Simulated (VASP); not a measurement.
# Ru (I4_1/amd) in VASP: single point with PBE

Aim: the single point of Ru with PBE.

Program: VASP 6.6.1. These are calculated values, not measurements. Logs are shortened: lines on timing, memory, paths and dates and some standing lists are left out, and cuts for length are marked.

### 1 The cell of the first run

The structure is tetragonal, space group I4_1/amd (No. 141). Conventional cell: a = 4.465 Å, b = 4.465 Å, c = 2.457 Å, α = 90.00°, β = 90.00°, γ = 90.00°. Within 3.1 Å of Ru (site symmetry -4m2) lie 10 Ru at 2.32 to 2.89 Å.

### 2 Single point, PBE

INCAR

```
ALGO = Normal
EDIFF = 1E-6
ENCUT = 560
GGA = PE
GGA_COMPAT = F
ISIF = 2
ISMEAR = -1
LASPH = T
LCHARG = T
LELF = T
LREAL = F
LVHAR = T
LWAVE = F
NBANDS = 23
NELM = 120
PREC = Accurate
SIGMA = 0.08
```

KPOINTS

```
k-points
0
Gamma
  18 18 18
```

POSCAR

```
Ru
1.0
   -2.2326340069      2.2326340069      1.2282534993
    2.2326340069     -2.2326340069      1.2282534993
    2.2326340069      2.2326340069     -1.2282534993
Ru
2
Direct
   -0.3750000000     -0.1250000000     -0.2500000000
    0.3750000000      0.1250000000      0.2500000000
```

Potentials or basis: VASP PAW PBE potentials, release 64 (Ru_sv).

The run is started by

```bash
> cat potpaw_PBE.64/Ru_sv/POTCAR > POTCAR
> mpirun -np 1 vasp_std > vasp.out
```

OUTCAR:

```text
EDIFF = 1E-6
   ENCUT = 560
   GGA = PE
   ISIF = 2
   ISMEAR = -1
   LASPH = T
   LREAL = F
   NELM = 120
   PREC = Accurate

 ion  position               nearest neighbor table
   1  0.625  0.875  0.750-   2 2.32   2 2.32   2 2.32   2 2.32
   2  0.375  0.125  0.250-   1 2.32   1 2.32   1 2.32   1 2.32

  LATTYP: Found a body centered tetragonal cell.
 ALAT       =     4.4652680138
 C/A-ratio  =     0.5501365183

  Lattice vectors:

 A1 = (  -2.2326340069,   2.2326340069,   1.2282534993)
 A2 = (   2.2326340069,  -2.2326340069,   1.2282534993)
 A3 = (   2.2326340069,   2.2326340069,  -1.2282534993)

Analysis of symmetry for initial positions (statically):
=====================================================================
 Subroutine PRICEL returns:
 Original cell was already a primitive cell.

 Routine SETGRP: Setting up the symmetry group for a
 body centered tetragonal supercell.

 Subroutine GETGRP returns: Found 16 space group operations
 (whereof  4 operations were pure point group operations)
 out of a pool of 16 trial point group operations.

The static configuration has the point symmetry C_2h.
 The point group associated with its full space group is D_4h.

Analysis of symmetry for dynamics (positions and initial velocities):
=====================================================================
 Subroutine PRICEL returns:
 Original cell was already a primitive cell.

 Routine SETGRP: Setting up the symmetry group for a
 body centered tetragonal supercell.

 Subroutine GETGRP returns: Found 16 space group operations
 (whereof  4 operations were pure point group operations)
 out of a pool of 16 trial point group operations.

The dynamic configuration has the point symmetry C_2h.
 The point group associated with its full space group is D_4h.

 Subroutine INISYM returns: Found 16 space group operations
 (whereof  4 operations are pure point group operations),
 and found     1 'primitive' translations

----------------------------------------------------------------------------------------

                                     Primitive cell

  volume of cell :      24.4897

  direct lattice vectors                    reciprocal lattice vectors
    -2.232634007  2.232634007  1.228253499     0.000000000  0.223950723  0.407082089
     2.232634007 -2.232634007  1.228253499     0.223950723  0.000000000  0.407082089
     2.232634007  2.232634007 -1.228253499     0.223950723  0.223950723  0.000000000

  length of vectors
     3.387907300  3.387907300  3.387907300     0.464617857  0.464617857  0.316714150

  position of ions in fractional coordinates (direct lattice)
     0.625000000  0.875000000  0.750000000
     0.375000000  0.125000000  0.250000000

  ion indices of the primitive-cell ions
   primitive index   ion index
                 1           1
                 2           2

----------------------------------------------------------------------------------------

 KPOINTS: k-points

Automatic generation of k-mesh.
 Grid dimensions read from file:
 generate k-points for:   18   18   18

 Generating k-lattice:

  Cartesian coordinates                     Fractional coordinates (reciprocal lattice)
     0.000000000  0.012441707  0.022615672     0.055555556  0.000000000  0.000000000
     0.012441707  0.000000000  0.022615672     0.000000000  0.055555556  0.000000000
     0.012441707  0.012441707  0.000000000     0.000000000  0.000000000  0.055555556

  Length of vectors
     0.025812103  0.025812103  0.017595231

  Shift w.r.t. Gamma in fractional coordinates (k-lattice)
     0.000000000  0.000000000  0.000000000

 Subroutine IBZKPT returns following result:
 ===========================================

 Found    480 irreducible k-points:

 Following reciprocal coordinates:
            Coordinates               Weight
  0.000000  0.000000  0.000000      1.000000
  0.055556  0.000000 -0.000000      8.000000
  0.111111  0.000000 -0.000000      8.000000
  0.166667  0.000000  0.000000      8.000000
  0.222222  0.000000  0.000000      8.000000
  0.277778 -0.000000  0.000000      8.000000
[... 16 lines left out ...]
 -0.277778  0.055556  0.000000     16.000000
 -0.222222  0.055556  0.000000     16.000000
 [... further k-points ...]
   k-points           NKPTS =    480   k-points in BZ     NKDIM =    480   number of bands    NBANDS=     23
   number of dos      NEDOS =    301   number of ions     NIONS =      2
   total plane-waves  NPLWV =  21952
   dimension x,y,z NGX =    28 NGY =   28 NGZ =   28
   dimension x,y,z NGXF=    56 NGYF=   56 NGZF=   56
   ions per type =               2
   NGX,Y,Z   is equivalent  to a cutoff of  13.74, 13.74, 13.74 a.u.
   NGXF,Y,Z  is equivalent  to a cutoff of  27.48, 27.48, 27.48 a.u.
 SYSTEM =  unknown system
   PREC   = accura    normal or accurate (medium, high low for compatibility)
   ISTART =      0    job   : 0-new  1-cont  2-samecut
   ICHARG =      2    charge: 1-file 2-atom 10-const
   ISPIN  =      1    spin polarized calculation?
   LNONCOLLINEAR =      F non collinear calculations
   LSORBIT =      F    spin-orbit coupling
   LASPH  =      T    aspherical Exc in radial PAW
   ENCUT  =  560.0 eV  41.16 Ry    6.42 a.u.   6.54  6.54  6.54*2*pi/ulx,y,z
   NELM   =    120;   NELMIN=  2; NELMDL= -5     # of ELM steps
   EDIFF  = 0.1E-05   stopping-criterion for ELM
   LREAL  =      F    real-space projection
   EDIFFG = 0.1E-04   stopping-criterion for IOM
   NSW    =      0    number of steps for IOM
   IBRION =     -1    ionic relax: 0-MD 1-quasi-New 2-CG
   NFREE  =      0    steps in history (QN), initial steepest desc. (CG)
   ISIF   =      2    stress and relaxation
   ISYM   =      2    0-nonsym 1-usesym 2-fastsym
   POTIM  = 0.5000    time-step for ionic-motion
   TEBEG  =    0.0;   TEEND  =   0.0 temperature during run
   PSTRESS=    0.0 pullay stress
   NELECT =      32.0000    total number of electrons
   NUPDOWN=      -1.0000    fix difference up-down
   EMIN   =  10.00;   EMAX   =-10.00  energy-range for DOS
   EFERMI =   0.00;   METHOD = LEGACY
   ISMEAR =    -1;   SIGMA  =   0.08  broadening in eV -4-tet -1-fermi 0-gaus
   EFERMI_NEDOS =   21; number of points for ismear=-14 and -15
   IALGO  =     38    algorithm
   IMIX   =      4    mixing-type and parameters
     AMIX     =   0.40;   BMIX     =  1.00
     AMIX_MAG =   1.60;   BMIX_MAG =  1.00
  volume/ion in A,a.u.               =      12.24        82.63
  Fermi-wavevector in a.u.,A,eV,Ry     =   1.789770  3.382174 43.583206  3.203275
  Thomas-Fermi vector in A             =   2.852676
   LORBIT       =      0    0 simple, 1 ext, 2 COOP (PROOUT), +10 PAW based schemes
   GGA     = PE    functional components
   LHFCALC =     F    Hartree Fock is set to
   AEXX    =    0.0000 exact exchange contribution
   IVDW    =     0    specifies the selected vdW correction
   LEPSILON=     F    determine dielectric tensor
   LRPA    =     F    only Hartree local field effects (RPA)
 non-spin polarized calculation
  energy-cutoff  :      560.00
  volume of cell :       24.49
 maximum number of plane-waves:       757
 NGX is ok and might be reduce to    28

 number of electron      32.0000012 magnetization

 Free energy of the ion-electron system (eV)
  ---------------------------------------------------
  ext. energy  EPLUGINS =         0.00000000
  ---------------------------------------------------
  free energy    TOTEN  =       -15.26204097 eV

  energy without entropy =      -15.19669571  energy(sigma->0) =      -15.22936834

 E-fermi :  17.5765     XC(G=0): -14.7902

 val. band max:       17.5764910141   @ k =  -0.2222  -0.4444   0.2222
 cond. band min:      17.5792091578   @ k =  -0.3889   0.5000   0.3889
 fundamental gap:      0.0027181437
 Fermi energy:        17.5764997090

 k-point     1 :       0.0000    0.0000    0.0000
  band No.  band energies     occupation
      1     -55.9373      2.00000
      2     -55.2618      2.00000
      3     -26.5592      2.00000
      4     -26.5592      2.00000
      5     -24.9734      2.00000
      6     -24.9476      2.00000
[... 15 lines left out ...]
     22      35.7189      0.00000
     23      35.7263      0.00000

 k-point     2 :       0.0556    0.0000   -0.0000
  band No.  band energies     occupation
      1     -55.9279      2.00000
      2     -55.2612      2.00000
      3     -26.5559      2.00000
      4     -26.5402      2.00000
      5     -25.0192      2.00000
      6     -24.9907      2.00000
[... 15 lines left out ...]
     22      35.7033      0.00000
     23      35.8072      0.00000

 k-point     3 :       0.1111    0.0000   -0.0000
  band No.  band energies     occupation
      1     -55.9004      2.00000
      2     -55.2598      2.00000
      3     -26.5461      2.00000
      4     -26.4857      2.00000
      5     -25.1459      2.00000
      6     -25.1108      2.00000
[... 15 lines left out ...]
     22      35.4476      0.00000
     23      35.9923      0.00000

 k-point     4 :       0.1667    0.0000    0.0000
  band No.  band energies     occupation
      1     -55.8574      2.00000
      2     -55.2584      2.00000
      3     -26.5310      2.00000
      4     -26.4045      2.00000
      5     -25.3388      2.00000
      6     -25.2788      2.00000
[... 15 lines left out ...]
     22      35.0421      0.00000
     23      36.0139      0.00000

 k-point     5 :       0.2222    0.0000    0.0000
  band No.  band energies     occupation
      1     -55.8029      2.00000
      2     -55.2581      2.00000
      3     -26.5123      2.00000
      4     -26.3137      2.00000
      5     -25.5716      2.00000
      6     -25.4624      2.00000
[... 434 lines left out ...]
 k-point    22 :      -0.3333    0.0556    0.0000
  band No.  band energies     occupation
      1     -55.7199      2.00000
      2     -55.2825      2.00000
      3     -26.4991      2.00000
      4     -26.1782      2.00000
      5     -25.8475      2.00000
      6     -25.5660      2.00000
[... 15 lines left out ...]
     22      32.7587      0.00000
     23      34.5530      0.00000

 k-point    23 :      -0.2778    0.0556    0.0000
  band No.  band energies     occupation
      1     -55.7819      2.00000
      2     -55.2792      2.00000
      3     -26.5177      2.00000
      4     -26.2292      2.00000
      5     -25.6174      2.00000
      6     -25.4385      2.00000
[... 15 lines left out ...]
     22      34.3555      0.00000
     23      34.7500      0.00000

 k-point    24 :      -0.2222    0.0556    0.0000
  band No.  band energies     occupation
      1     -55.8391      2.00000
      2     -55.2769      2.00000
      3     -26.5338      2.00000
      4     -26.3273      2.00000
      5     -25.3861      2.00000
      6     -25.2675      2.00000
[... 15 lines left out ...]
     22      34.9657      0.00000
     23      35.3532      0.00000

 [... further k-points ...]

------------------------ aborting loop because EDIFF is reached ----------------------------------------

  FORCE on cell =-STRESS in cart. coord.  units (eV):
  Direction    XX          YY          ZZ          XY          YZ          ZX
  --------------------------------------------------------------------------------------
  -------------------------------------------------------------------------------------
  Total       14.1169506     14.1169506     14.1151863     -0.0000000     -0.0000000      0.0000000
  in kB      923.5669979    923.5669979    923.4515724     -0.0000000     -0.0000000      0.0000000
  external PRESSURE =     923.5285227 kB  Pullay stress =       0.0000000 kB

 VOLUME and BASIS-vectors are now :
 -----------------------------------------------------------------------------
  energy-cutoff  :      560.00
  volume of cell :       24.49
      direct lattice vectors                 reciprocal lattice vectors
    -2.232634007  2.232634007  1.228253499     0.000000000  0.223950723  0.407082089
     2.232634007 -2.232634007  1.228253499     0.223950723  0.000000000  0.407082089
     2.232634007  2.232634007 -1.228253499     0.223950723  0.223950723  0.000000000

 POSITION                                       TOTAL-FORCE (eV/Angst)
 -----------------------------------------------------------------------------------
      2.23263      1.11632      0.92119         0.000000     -0.000000      0.000000
     -0.00000      1.11632      0.30706        -0.000000      0.000000     -0.000000
 -----------------------------------------------------------------------------------
    total drift:                                0.000000      0.000000     -0.000000

  FREE ENERGIE OF THE ION-ELECTRON SYSTEM (eV)
  ---------------------------------------------------
  free  energy   TOTEN  =       -15.2620409686 eV

  energy  without entropy=      -15.1966957139  energy(sigma->0) =      -15.22936834
```

Wall time 7.5 min (1 thread of AMD EPYC 7R43 (Zen 3), shared host); peak memory 0.3 GiB.

What came out:

```yaml
Free_energy: -15.2620 eV
Pressure: 92.4 GPa
Band_gap_on_the_k_mesh: zero (bands 16 and 17 overlap by 2.13 eV)
```

Levels at points of the mesh, in eV from the Fermi level:
| k point | band 14 | band 15 | band 16 | band 17 | band 18 | band 19 |
| --- | --- | --- | --- | --- | --- | --- |
| (0.00, 0.00, 0.00) | -0.48 | -0.48 | -0.41 | -0.41 | 2.64 | 4.32 |
| (0.50, 0.00, 0.00) | -2.03 | -0.31 | -0.10 | 1.72 | 1.74 | 4.94 |
| (0.50, 0.50, 0.00) | -3.41 | -0.59 | -0.59 | 0.97 | 0.97 | 1.56 |
| (0.50, 0.50, 0.50) | -1.15 | -0.40 | -0.40 | 0.15 | 0.15 | 0.47 |

Caveat: the cell stands under pressure.
